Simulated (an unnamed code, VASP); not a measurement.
# Two plane-wave programs on TiSi63

```
CELL_PARAMETERS angstrom
6.65089 6.65089 3.84477
-9.97633 3.32544 1.92239
3.32544 -9.97633 9.61193
ATOMIC_POSITIONS crystal
Ti 0.13254 0.95487 0.95260
Si 0.38410 0.70530 0.70530
Si 0.13410 0.70530 0.20530
Si 0.63410 0.45530 0.45530
Si 0.88410 0.20530 0.20530
Si 0.38410 0.45530 0.95530
Si 0.63410 0.20530 0.70530
Si 0.13410 0.45530 0.45530
Si 0.38410 0.20530 0.20530
Si 0.13410 0.20530 0.70530
Si 0.88410 0.95530 0.45530
Si 0.63410 0.95530 0.95530
Si 0.88410 0.70530 0.70530
Si 0.38410 0.95530 0.45530
Si 0.63410 0.70530 0.20530
Si 0.88410 0.45530 0.95530
Si 0.11590 0.54470 0.04470
Si 0.36590 0.29470 0.79470
Si 0.61590 0.04470 0.54470
Si 0.11590 0.29470 0.29470
Si 0.36950 0.04774 0.04333
Si 0.11590 0.04470 0.54470
Si 0.86590 0.79470 0.29470
Si 0.61590 0.79470 0.79470
Si 0.86590 0.54470 0.54470
Si 0.36590 0.79470 0.29470
Si 0.61590 0.54470 0.04470
Si 0.11944 0.79129 0.79209
Si 0.36590 0.54470 0.54470
Si 0.86590 0.29470 0.79470
Si 0.61590 0.29470 0.29470
Si 0.86590 0.04470 0.04470
Si 0.04309 0.13683 0.95746
Si 0.29470 0.88410 0.70530
Si 0.54470 0.63410 0.45530
Si 0.04470 0.88410 0.20530
Si 0.29470 0.63410 0.95530
Si 0.04470 0.63410 0.45530
Si 0.79470 0.38410 0.20530
Si 0.54470 0.38410 0.70530
Si 0.79470 0.13410 0.45530
Si 0.29470 0.38410 0.20530
Si 0.54470 0.13410 0.95530
Si 0.04470 0.38410 0.70530
Si 0.29470 0.13410 0.45530
Si 0.79470 0.88410 0.70530
Si 0.54470 0.88410 0.20530
Si 0.79470 0.63410 0.95530
Si 0.20530 0.61590 0.79470
Si 0.45530 0.36590 0.54470
Si 0.70530 0.11590 0.29470
Si 0.20530 0.36590 0.04470
Si 0.45530 0.11590 0.79470
Si 0.20530 0.11590 0.29470
Si 0.95661 0.86749 0.04411
Si 0.70530 0.86590 0.54470
Si 0.95530 0.61590 0.29470
Si 0.45530 0.86590 0.04470
Si 0.70530 0.61590 0.79470
Si 0.20530 0.86590 0.54470
Si 0.45530 0.61590 0.29470
Si 0.95530 0.36590 0.54470
Si 0.70530 0.36590 0.04470
Si 0.95530 0.11590 0.79470
```

Alike in both runs: task relaxation of the atoms; functional PBE; k mesh 1 × 1 × 1; occupations gaussian, width 0.05 eV; collinear spin.

```csv
,VASP,unnamed code
version,VASP 6.6.1,unnamed code
potentials or method,"VASP PAW PBE potentials, release 64 (Ti_sv, Si)","scalar-relativistic, plane waves, PAW"
plane-wave cutoff (eV),520,420
valence electrons in the cell,264,264
```

```tsv
	VASP	unnamed code	unnamed code less VASP
net moment per atom (μB)	0.00	0.00	0.000
```

The unnamed code's warnings: seeded moment not kept.

Cost of the runs:

- unnamed code: 50 s of wall time on 4 threads of an Arm Neoverse V2, started by `dft run input.yaml --threads 4 --pin off --max-ram 10240MiB --backend cpu --events-out ev --progress --plain --runs-dir out`.

Each run was timed once on a host shared with other jobs, which can slow it. The unnamed code's time covers its whole relaxation, of 4 steps. The unnamed code was a development build. These times show the scale of the cost.
